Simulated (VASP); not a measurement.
# Ge2F3 (Cmmm) in VASP: a series of runs, part 2 of 2

VASP 6.6.1.

**3. Relaxation of cell and atoms, PBE**

This run uses another cell than the first one, of 15.18 Å³/atom.

File INCAR:

```
PREC = Accurate
ENCUT = 600
EDIFF = 1E-6
ISMEAR = 0
SIGMA = 0.1
LREAL = False
LASPH = True
NELM = 80
ALGO = Normal
ISIF = 3
LWAVE = False
LCHARG = False
GGA = PE
IBRION = 2
NSW = 90
EDIFFG = -0.04
```

File KPOINTS:

```
regular mesh
0
Gamma
  4 4 6
```

File POSCAR:

```
Ge2F3
1.0
    2.6879714244     -4.0655795718      0.0000000000
    2.6879714244      4.0655795718      0.0000000000
    0.0000000000      0.0000000000      3.4718453732
Ge F
2 3
Direct
    0.0000000000      0.5000000000      0.0000000000
    0.5000000000      0.0000000000      0.0000000000
    0.6546016042      0.3453983958      0.5000000000
    0.3453983958      0.6546016042      0.5000000000
    0.0000000000      0.0000000000      0.5000000000
```

Potentials or basis: VASP PAW PBE potentials, release 64 (Ge_d, F).

Run with:

```sh
cat potpaw_PBE.64/Ge_d/POTCAR potpaw_PBE.64/F/POTCAR > POTCAR
mpirun -np 1 vasp_std > vasp.out
```

OUTCAR:

```text
PREC = Accurate
   ENCUT = 600
   EDIFF = 1E-6
   ISMEAR = 0
   LREAL = False
   LASPH = True
   NELM = 80
   ISIF = 3
   GGA = PE
   IBRION = 2
   NSW = 90
   EDIFFG = -0.04

 ion  position               nearest neighbor table
   1  0.000  0.500  0.000-   3 2.33   4 2.33   3 2.33   4 2.33   2 2.69   2 2.69
   2  0.500  0.000  0.000-   3 2.33   4 2.33   3 2.33   4 2.33   1 2.69   1 2.69
   3  0.655  0.345  0.500-   1 2.33   2 2.33   1 2.33   2 2.33
   4  0.345  0.655  0.500-   1 2.33   2 2.33   1 2.33   2 2.33
   5  0.000  0.000  0.500-

  LATTYP: Found a base centered orthorhombic cell.
 ALAT       =     5.3759428488
 B/A-ratio  =     1.5125084794
 C/A-ratio  =     0.6458114364

  Lattice vectors:

 A1 = (   2.6879714244,  -4.0655795718,   0.0000000000)
 A2 = (   2.6879714244,   4.0655795718,   0.0000000000)
 A3 = (   0.0000000000,   0.0000000000,   3.4718453732)

Analysis of symmetry for initial positions (statically):
=====================================================================
 Subroutine PRICEL returns:
 Original cell was already a primitive cell.

 Routine SETGRP: Setting up the symmetry group for a
 base centered orthorhombic supercell.

 Subroutine GETGRP returns: Found  8 space group operations
 (whereof  8 operations were pure point group operations)
 out of a pool of  8 trial point group operations.

The static configuration has the point symmetry D_2h.

Analysis of symmetry for dynamics (positions and initial velocities):
=====================================================================
 Subroutine PRICEL returns:
 Original cell was already a primitive cell.

 Routine SETGRP: Setting up the symmetry group for a
 base centered orthorhombic supercell.

 Subroutine GETGRP returns: Found  8 space group operations
 (whereof  8 operations were pure point group operations)
 out of a pool of  8 trial point group operations.

The dynamic configuration has the point symmetry D_2h.

 Subroutine INISYM returns: Found  8 space group operations
 (whereof  8 operations are pure point group operations),
 and found     1 'primitive' translations

----------------------------------------------------------------------------------------

                                     Primitive cell

  volume of cell :      75.8818

  direct lattice vectors                    reciprocal lattice vectors
     2.687971424 -4.065579572  0.000000000     0.186013882 -0.122983695  0.000000000
     2.687971424  4.065579572  0.000000000     0.186013882  0.122983695  0.000000000
     0.000000000  0.000000000  3.471845373     0.000000000  0.000000000  0.288031261

  length of vectors
     4.873820640  4.873820640  3.471845373     0.222993618  0.222993618  0.288031261

  position of ions in fractional coordinates (direct lattice)
     0.000000000  0.500000000  0.000000000
     0.500000000  0.000000000  0.000000000
     0.654601604  0.345398396  0.500000000
     0.345398396  0.654601604  0.500000000
     0.000000000  0.000000000  0.500000000

  ion indices of the primitive-cell ions
   primitive index   ion index
                 1           1
                 2           2
                 3           3
                 4           4
                 5           5

[... 51 lines left out ...]
  0.500000  0.000000  0.500000      2.000000
 [... further k-points ...]
   k-points           NKPTS =     28   k-points in BZ     NKDIM =     28   number of bands    NBANDS=     29
   number of dos      NEDOS =    301   number of ions     NIONS =      5
   total plane-waves  NPLWV =  44800
   dimension x,y,z NGX =    40 NGY =   40 NGZ =   28
   dimension x,y,z NGXF=    80 NGYF=   80 NGZF=   56
   ions per type =               2   3
   NGX,Y,Z   is equivalent  to a cutoff of  13.64, 13.64, 13.41 a.u.
   NGXF,Y,Z  is equivalent  to a cutoff of  27.29, 27.29, 26.82 a.u.
 SYSTEM =  unknown system
   PREC   = accura    normal or accurate (medium, high low for compatibility)
   ISTART =      0    job   : 0-new  1-cont  2-samecut
   ICHARG =      2    charge: 1-file 2-atom 10-const
   ISPIN  =      1    spin polarized calculation?
   LNONCOLLINEAR =      F non collinear calculations
   LSORBIT =      F    spin-orbit coupling
   LASPH  =      T    aspherical Exc in radial PAW
   ENCUT  =  600.0 eV  44.10 Ry    6.64 a.u.   9.73  9.73  6.93*2*pi/ulx,y,z
   NELM   =     80;   NELMIN=  2; NELMDL= -5     # of ELM steps
   EDIFF  = 0.1E-05   stopping-criterion for ELM
   LREAL  =      F    real-space projection
   EDIFFG = -.4E-01   stopping-criterion for IOM
   NSW    =     90    number of steps for IOM
   IBRION =      2    ionic relax: 0-MD 1-quasi-New 2-CG
   NFREE  =      1    steps in history (QN), initial steepest desc. (CG)
   ISIF   =      3    stress and relaxation
   ISYM   =      2    0-nonsym 1-usesym 2-fastsym
   POTIM  = 0.5000    time-step for ionic-motion
   TEBEG  =    0.0;   TEEND  =   0.0 temperature during run
   PSTRESS=    0.0 pullay stress
   NELECT =      49.0000    total number of electrons
   NUPDOWN=      -1.0000    fix difference up-down
   EMIN   =  10.00;   EMAX   =-10.00  energy-range for DOS
   EFERMI =   0.00;   METHOD = LEGACY
   ISMEAR =     0;   SIGMA  =   0.10  broadening in eV -4-tet -1-fermi 0-gaus
   EFERMI_NEDOS =   21; number of points for ismear=-14 and -15
   IALGO  =     38    algorithm
   IMIX   =      4    mixing-type and parameters
     AMIX     =   0.40;   BMIX     =  1.00
     AMIX_MAG =   1.60;   BMIX_MAG =  1.00
  volume/ion in A,a.u.               =      15.18       102.42
  Fermi-wavevector in a.u.,A,eV,Ry     =   1.415015  2.673991 27.242501  2.002267
  Thomas-Fermi vector in A             =   2.536497
   LORBIT       =      0    0 simple, 1 ext, 2 COOP (PROOUT), +10 PAW based schemes
   GGA     = PE    functional components
   LHFCALC =     F    Hartree Fock is set to
   AEXX    =    0.0000 exact exchange contribution
   IVDW    =     0    specifies the selected vdW correction
   LEPSILON=     F    determine dielectric tensor
   LRPA    =     F    only Hartree local field effects (RPA)
 conjugate gradient relaxation of ions
 non-spin polarized calculation
 Gauss-broadening in eV      SIGMA  =   0.10
  energy-cutoff  :      600.00
  volume of cell :       75.88
 maximum number of plane-waves:      2548
 NGX is ok and might be reduce to    40

--------------------------------------- Ionic step        1  -------------------------------------------

 number of electron      48.9999981 magnetization

 Free energy of the ion-electron system (eV)
  ---------------------------------------------------
  ext. energy  EPLUGINS =         0.00000000
  ---------------------------------------------------
  free energy    TOTEN  =       -20.43270668 eV

  energy without entropy =      -20.42032270  energy(sigma->0) =      -20.42651469

------------------------ aborting loop because EDIFF is reached ----------------------------------------

  FORCE on cell =-STRESS in cart. coord.  units (eV):
  Direction    XX          YY          ZZ          XY          YZ          ZX
  --------------------------------------------------------------------------------------
  -------------------------------------------------------------------------------------
  Total        0.6371687      0.1512498      0.3968255      0.0000000      0.0000000      0.0000000
  in kB       13.4532606      3.1935081      8.3786225      0.0000000      0.0000000      0.0000000
  external PRESSURE =       8.3417971 kB  Pullay stress =       0.0000000 kB
[... 104 lines left out ...]
--------------------------------------- Ionic step        4  -------------------------------------------

 number of electron      48.9999988 magnetization

 Free energy of the ion-electron system (eV)
  ---------------------------------------------------
  ext. energy  EPLUGINS =         0.00000000
  ---------------------------------------------------
  free energy    TOTEN  =       -20.43670147 eV

  energy without entropy =      -20.42442449  energy(sigma->0) =      -20.43056298

 E-fermi :   3.4155     XC(G=0):  -9.8262

 val. band max:        3.4108468045   @ k =   0.5000   0.2500   0.0000
 cond. band min:       3.4458814623   @ k =   0.5000   0.2500   0.3333
 fundamental gap:      0.0350346578
 Fermi energy:         3.4154872996

 k-point     1 :       0.0000    0.0000    0.0000
  band No.  band energies     occupation
      1     -22.5556      2.00000
      2     -22.5312      2.00000
      3     -22.5250      2.00000
      4     -22.5156      2.00000
      5     -22.4989      2.00000
      6     -22.4671      2.00000
[... 757 lines left out ...]
     28       6.0206      0.00000
     29       6.4603      0.00000

 [... further k-points ...]

------------------------ aborting loop because EDIFF is reached ----------------------------------------

  FORCE on cell =-STRESS in cart. coord.  units (eV):
  Direction    XX          YY          ZZ          XY          YZ          ZX
  --------------------------------------------------------------------------------------
  -------------------------------------------------------------------------------------
  Total        0.0834170      0.0054169     -0.1121191      0.0000000      0.0000000      0.0000000
  in kB        1.7374127      0.1128242     -2.3352203      0.0000000      0.0000000      0.0000000
  external PRESSURE =      -0.1616611 kB  Pullay stress =       0.0000000 kB
[... 20 lines left out ...]
  FREE ENERGIE OF THE ION-ELECTRON SYSTEM (eV)
  ---------------------------------------------------
  free  energy   TOTEN  =       -20.4367014700 eV

  energy  without entropy=      -20.4244244914  energy(sigma->0) =      -20.43056298

 reached required accuracy - stopping structural energy minimisation
```

OSZICAR:

```text
N       E                     dE             d eps       ncg     rms          rms(c)
DAV:   1     0.631985359251E+03    0.63199E+03   -0.26646E+04  1998   0.436E+03
DAV:   2     0.914809927263E+02   -0.54050E+03   -0.51905E+03  1725   0.103E+03
DAV:   3    -0.162622231660E+02   -0.10774E+03   -0.10333E+03  1904   0.250E+02
DAV:   4    -0.233918148639E+02   -0.71296E+01   -0.71026E+01  1724   0.754E+01
[... 34 lines left out ...]
DAV:   3    -0.204368566553E+02    0.93356E-03   -0.10540E-03  2083   0.443E-01    0.988E-02
DAV:   4    -0.204367061922E+02    0.15046E-03   -0.57069E-04  1847   0.222E-01    0.221E-02
DAV:   5    -0.204367032577E+02    0.29345E-05   -0.75833E-05  1702   0.961E-02    0.107E-02
DAV:   6    -0.204367017731E+02    0.14847E-05   -0.11110E-05  1879   0.463E-02    0.471E-03
DAV:   7    -0.204367014700E+02    0.30309E-06   -0.22950E-06  1109   0.190E-02
   4 F= -.20436701E+02 E0= -.20430563E+02  d E =-.625310E-03
```

Wall time 79 s (1 thread of Intel Xeon 6975P-C (Granite Rapids), shared host); peak memory 0.24 GiB.

What came out:

```yaml
Free_energy: -20.4367 eV
Relaxed_volume: 15.38 Å³/atom
Relaxed_cell: a = 4.894 Å, b = 4.894 Å, c = 3.480 Å, α = 90.00°, β = 90.00°, γ = 112.68°
Space_group_after_relaxing_to_0.1_Å: Cmmm (No. 65)
Energy_gained_by_relaxing: 0.8 meV/atom
Ionic_steps: 4
Pressure_after_relaxing: 0.0 GPa
Band_gap_on_the_k_mesh: zero (an odd number of electrons rules out a gap without spin polarisation)
```

Stress tensor (GPa, compression positive):
```
 0.17  0.00  0.00
 0.00  0.01  0.00
 0.00  0.00 -0.23
```

Step by step:
| step | energy change (eV) | largest force (eV/Å) | pressure (GPa) | volume (Å³) |
| --- | --- | --- | --- | --- |
| 1 | 0.0000 | 0.0686 | 0.83 | 75.88 |
| 2 | -0.0033 | 0.0013 | 0.04 | 76.75 |
| 3 | -0.0034 | 0.0093 | -0.03 | 76.85 |
| 4 | -0.0040 | 0.0018 | -0.02 | 76.92 |

Final structure:
```
Ge F
1.0
     2.71291   -4.07383    0.00000
     2.71291    4.07383    0.00000
     0.00000    0.00000    3.48012
Ge F
2 3
Cartesian
  1.3565 2.0369 3.4801
  4.0694 2.0369 3.4801
  2.7129 -1.2560 1.7401
  2.7129 1.2560 1.7401
  2.7129 4.0738 1.7401
```

Caveat: an odd number of electrons without spin polarisation forces a metal; a magnetic or distorted state may lie lower.

**4. Single point, PBE**

This run uses another cell than the first one, of 15.44 Å³/atom.

File INCAR:

```
SYSTEM = Ge2F3
ALGO     = Normal         ! electronic algorithm
EDIFF    = 1E-6           ! SCF threshold, eV
ENCUT    = 520            ! plane-wave cutoff, eV
GGA      = PE             ! functional
ISIF     = 2              ! what is computed and relaxed
ISMEAR   = 0              ! smearing method
LASPH    = .True.         ! aspherical terms in the spheres
LCHARG   = .False.        ! write CHGCAR
LREAL    = .False.        ! projectors in reciprocal space
LWAVE    = .False.        ! write WAVECAR
NBANDS   = 32             ! bands
NELM     = 60             ! most SCF steps
PREC     = Accurate       ! precision mode
SIGMA    = 0.1            ! smearing width, eV
```

File KPOINTS:

```
k-points
0
Gamma
  8 8 12
  0 0 0
```

File POSCAR:

```
Ge2F3
1.0
    2.6920802777     -4.1028205462      0.0000000000
    2.6920802777      4.1028205462      0.0000000000
    0.0000000000      0.0000000000      3.4943144591
Ge F
2 3
Direct
    0.0000000000      0.5000000000      0.0000000000
    0.5000000000      0.0000000000      0.0000000000
    0.6544716666      0.3455283334      0.5000000000
    0.3455283334      0.6544716666      0.5000000000
    0.0000000000      0.0000000000      0.5000000000
```

Run with:

```sh
cat potpaw_PBE.64/Ge_d/POTCAR potpaw_PBE.64/F/POTCAR > POTCAR
mpirun -np 1 vasp_std > vasp.out
```

Run time: 98 s. Hardware: 1 thread of Intel Xeon 6975P-C (Granite Rapids), shared host; peak memory 0.38 GiB.

Results (log left out):

```yaml
Free_energy: -20.5038 eV
Pressure: -0.1 GPa
Largest_force: 0.005 eV/Å
Band_gap_on_the_k_mesh: zero (an odd number of electrons rules out a gap without spin polarisation)
```

Forces on the atoms (eV/Å):
```
Ge   0.000  0.000  0.000
Ge   0.000  0.000  0.000
F    0.000  0.005  0.000
F    0.000 -0.005  0.000
F    0.000  0.000  0.000
```

Stress tensor (GPa, compression positive):
```
-0.06  0.00  0.00
 0.00 -0.20  0.00
 0.00  0.00 -0.05
```

Levels at points of the mesh, in eV from the Fermi level:
```tsv
k point	band 22	band 23	band 24	band 25	band 26	band 27
(0.00, 0.00, 0.00)	-2.99	-2.80	-2.25	-1.24	1.42	2.65
(0.50, 0.00, 0.00)	-3.15	-2.82	-2.68	0.74	1.60	3.04
(0.50, 0.50, 0.00)	-2.81	-2.78	-2.18	-2.04	-0.96	3.69
(0.00, 0.00, 0.50)	-2.82	-2.78	-2.43	-0.93	0.73	1.73
(0.50, 0.00, 0.50)	-3.03	-2.85	-2.70	1.17	2.27	2.51
(0.50, 0.50, 0.50)	-3.15	-2.97	-2.70	-0.19	1.81	1.96
```

Caveat: an odd number of electrons without spin polarisation forces a metal; a magnetic or distorted state may lie lower.

**5. Summary**

```tsv
task	cell	k mesh	cutoff (eV)	gap on the mesh (eV)	pressure (GPa)	relaxed volume (Å³/atom)	largest force (eV/Å)
relaxation of cell and atoms	relaxed from a = 4.256, b = 4.256, c = 8.317 Å, angles 90.0, 90.0, 94.4°, 5 atoms, atomic positions A	4 × 4 × 2	600	none	0.2	15.20	0.03
relaxation of cell and atoms	relaxed from a = 4.874, b = 4.874, c = 3.472 Å, angles 90.0, 90.0, 113.1°, 5 atoms, atomic positions B	4 × 4 × 6	600	none	0.0	15.38	-
single point	a = 4.907, b = 4.907, c = 3.494 Å, angles 90.0, 90.0, 113.5°, 5 atoms, atomic positions C	8 × 8 × 12	520	none	-0.1	-	0.01
```

Alike in all rows: level PBE; potentials or basis VASP PAW PBE potentials, release 64 (Ge_d, F); no spin polarisation; smearing gaussian 0.1 eV.

Caveats: some runs use coarse meshes; an odd number of electrons without spin polarisation forces a metal; a magnetic or distorted state may lie lower; the standard files for N, O and F lose accuracy on very short bonds (at least some runs); the volume moved by over 15 % at a fixed basis, so the end points are rough (at least some runs).

Absolute energies hang on the potentials; compare differences alone.

The gap in the log of VASP goes by the Fermi energy; the results here count the filled bands.